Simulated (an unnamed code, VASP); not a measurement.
# Two plane-wave programs on Cd16SeS15

```
CELL_PARAMETERS angstrom
8.30000 0.00000 0.00000
-4.15000 7.18801 0.00000
0.00000 0.00000 13.47400
ATOMIC_POSITIONS crystal
Cd 0.16667 0.33333 0.99166
Cd 0.16667 0.33333 0.49891
Cd 0.16722 0.83361 0.99943
Cd 0.16534 0.83267 0.50056
Cd 0.66639 0.33278 0.99943
Cd 0.66733 0.33466 0.50056
Cd 0.66639 0.83361 0.99943
Cd 0.66733 0.83267 0.50056
Cd 0.33761 0.16239 0.25228
Cd 0.33363 0.16637 0.74811
Cd 0.33761 0.67521 0.25228
Cd 0.33363 0.66727 0.74811
Cd 0.82479 0.16239 0.25228
Cd 0.83273 0.16637 0.74811
Cd 0.83333 0.66667 0.24963
Cd 0.83333 0.66667 0.75108
Se 0.16667 0.33333 0.18655
S 0.16667 0.33333 0.68750
S 0.16601 0.83301 0.18771
S 0.16530 0.83265 0.68837
S 0.66699 0.33399 0.18771
S 0.66735 0.33470 0.68837
S 0.66699 0.83301 0.18771
S 0.66735 0.83265 0.68837
S 0.33401 0.16599 0.44001
S 0.33455 0.16545 0.93608
S 0.33401 0.66801 0.44001
S 0.33455 0.66910 0.93608
S 0.83199 0.16599 0.44001
S 0.83090 0.16545 0.93608
S 0.83333 0.66667 0.43778
S 0.83333 0.66667 0.93920
```

Alike in both runs: functional PBE; k mesh 3 × 3 × 2; occupations fermi-dirac, width 0.01 eV; no spin polarisation.

The unnamed code relaxed the structure, and its values are those at the end. VASP's run is a single point on that final structure, the one shown.

```csv
,VASP,unnamed code
version,VASP 6.6.1,unnamed code
potentials or method,"VASP PAW PBE potentials, release 64 (Cd, Se, S)","plane-wave PAW, scalar-relativistic"
plane-wave cutoff (eV),520,420
valence electrons in the cell,288,426
```

VASP gave:

| Quantity | Value |
| --- | --- |
| gap on the k mesh at the Fermi level (eV) | 1.16 |
| pressure (GPa) | 2.9 |
| rms of the force components (eV/Å) | 0.003 |

What did the unnamed code give for the same quantities?

gap on the k mesh at the Fermi level (eV): 1.16; pressure (GPa): 2.6; rms of the force components (eV/Å): 0.003.

VASP's potentials hold 288 valence electrons a cell and the unnamed code's 426, so a difference there can come from the potentials and not from the codes. The unnamed code's warnings: stress scf threshold loose.

Run times:

|  | unnamed code | VASP |
| --- | --- | --- |
| wall time | 147 s | not given |
| run on | 4 threads | 1 MPI rank |
| processor | Arm Neoverse V2 | AMD EPYC 7R13 (Zen 3) |
| GPUs | none | 1 NVIDIA H100 GPU |
| launch command | `dft run input.yaml --threads 4 --pin off --max-ram 8192MiB --backend cpu --events-out ev --progress --plain --runs-dir out` | `mpirun -np 1 vasp_std > vasp.out` |

Each run was timed once on a host shared with other jobs, which can slow it. The unnamed code's time covers its whole relaxation, of 4 steps. The unnamed code was a development build.
